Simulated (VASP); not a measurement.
The system is Cr.

```xyz
2
Lattice="2.5693 0.0000 0.0000 -1.2846 2.2250 0.0000 0.0000 0.0000 4.1956" Properties=species:S:1:pos:R:3 pbc="T T T"
Cr    0.0000    1.4834    1.0489
Cr    1.2846    0.7417    3.1467
```

- Program: VASP 6.6.1
- Task: relaxation of cell and atoms
- Functional: BLYP
- Potentials or basis: VASP PAW PBE potentials, release 64 (Cr_pv)
- Cutoff: 600 eV
- k mesh: 14 × 14 × 8
- Occupations: fermi-dirac, width 0.1 eV
- Spin: no spin polarisation

At the start: pressure 5.5 GPa; volume 11.99 Å³/atom.

Question: How do energy, volume and symmetry change on relaxing?

Answer: Over 9 steps the energy falls by 46.4 meV/atom and the volume is 12.32 Å³/atom (+2.7 %); space group P6_3/mmc (No. 194, to 0.05 Å).

The path:
| step | energy change (eV) | largest force (eV/Å) | pressure (GPa) | volume (Å³) |
| --- | --- | --- | --- | --- |
| 1 | 0.0000 | 0.0000 | 5.48 | 23.99 |
| 2 | -0.0339 | 0.0000 | -6.72 | 25.43 |
| 3 | -0.0360 | 0.0000 | -4.62 | 25.14 |
| 4 | -0.0742 | 0.0000 | -4.68 | 25.17 |
| 5 | -0.0856 | 0.0000 | -4.34 | 25.17 |
| 6 | -0.0914 | 0.0000 | 1.85 | 24.42 |
| 7 | -0.0928 | 0.0000 | -0.02 | 24.64 |
| 8 | -0.0928 | 0.0000 | -0.02 | 24.64 |
| 9 | -0.0929 | 0.0000 | -0.01 | 24.64 |

Final structure:
```cif
data_structure
_symmetry_space_group_name_H-M 'P 1'
_symmetry_Int_Tables_number 1
_cell_length_a 2.5075
_cell_length_b 2.5075
_cell_length_c 4.5256
_cell_angle_alpha 90.000
_cell_angle_beta 90.000
_cell_angle_gamma 120.000
_cell_volume 24.64
loop_
_atom_site_label
_atom_site_type_symbol
_atom_site_fract_x
_atom_site_fract_y
_atom_site_fract_z
_atom_site_occupancy
Cr1 Cr 0.33333 0.66667 0.25000 1
Cr2 Cr 0.66667 0.33333 0.75000 1
```

Caveat: the PAW data sets were made with another functional, which shifts forces and pressure a little; the run has no spin polarisation.

The BLYP cell relaxation behind this (2 atoms in its input) took 4.4 min of wall time on one MPI rank of Intel Xeon 6975P-C. The command was `mpirun -np 1 vasp_std > vasp.out`. The host was shared with other jobs.
